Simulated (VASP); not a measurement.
Input of a VASP 6.6.1 run:

Contents of INCAR:

```
SYSTEM = Ti6O13
ALGO = Normal ; EDIFF = 1E-6
ENCUT = 520 ; GGA = PE
ISIF = 2 ; ISMEAR = 0
ISPIN = 2 ; LASPH = .TRUE.
LCHARG = .FALSE. ; LMAXMIX = 4
LORBIT = 11 ; LREAL = Auto
LWAVE = .FALSE. ; MAGMOM = 0 0 0 0 0 0 0 0 0 0 0 0 0 0 0 0 0 0 0
NBANDS = 94 ; NELM = 150
PREC = Accurate ; SIGMA = 0.05
```

The input KPOINTS:

```
k-points
0
G
  3 3 2
  0 0 0
```

The input POSCAR:

```
Ti6O13
1.0
   -2.9684730000     -4.7076070000      0.0000000000
    2.9680560000     -4.7076070000      0.0000000000
    1.4835700000      0.2423530000      7.0834650000
Ti O
6 13
Direct
    0.9104855912      0.5837393047      0.6694102392
    0.0949203737      0.4394510788      0.3040679950
    0.5143290859      0.5167061092     -0.0072889469
    0.4125771711      0.0784704675      0.6713855437
    0.5892268080      0.9455319100      0.3012666823
    1.0005567617      0.0047347076     -0.0066920638
    0.8049649183      0.3797607061      0.8640068102
    0.0391235152      0.2685839143      0.5419023035
    0.7027143310      0.6068084249      0.1856981011
    0.2684599147      0.3460056278      0.8647356908
    0.9545929430      0.7533158187      0.4332945811
    0.1878892106      0.6413781092      0.1272261527
    0.3105010218      0.8755109346      0.8653500794
    0.5363520084      0.7714928025      0.5423839886
    0.1994997088      0.1189884084      0.1829723165
    0.7973475873      0.9020136533      0.7949720935
    0.4686933018      0.2442490180      0.4324363853
    0.6971859095      0.1271661846      0.1218952871
    0.3264433930      0.4737111357      0.7068741075
```

Potentials or basis: VASP PAW PBE potentials, release 64 (Ti_sv, O).

Command:

```sh
$ cat potpaw_PBE.64/Ti_sv/POTCAR potpaw_PBE.64/O/POTCAR > POTCAR
$ mpirun -np 1 vasp_std > vasp.out
```

(1) Estimate the largest force.

(2) Estimate the band gap on the k mesh.

(3) Predict the pressure.

(4) Predict the net moment.

## Answers

(1) 0.374 eV/Å.

(2) 2.40 eV.

(3) 9.7 GPa.

(4) 0.00 μB per cell.

Caveat: the k points lie up to 0.44 Å⁻¹ apart.

Cost: the PBE single point behind this (19 atoms in its input) took 9.6 min on one MPI rank of Intel Xeon Platinum 8488C (Sapphire Rapids). The host was shared with other jobs.
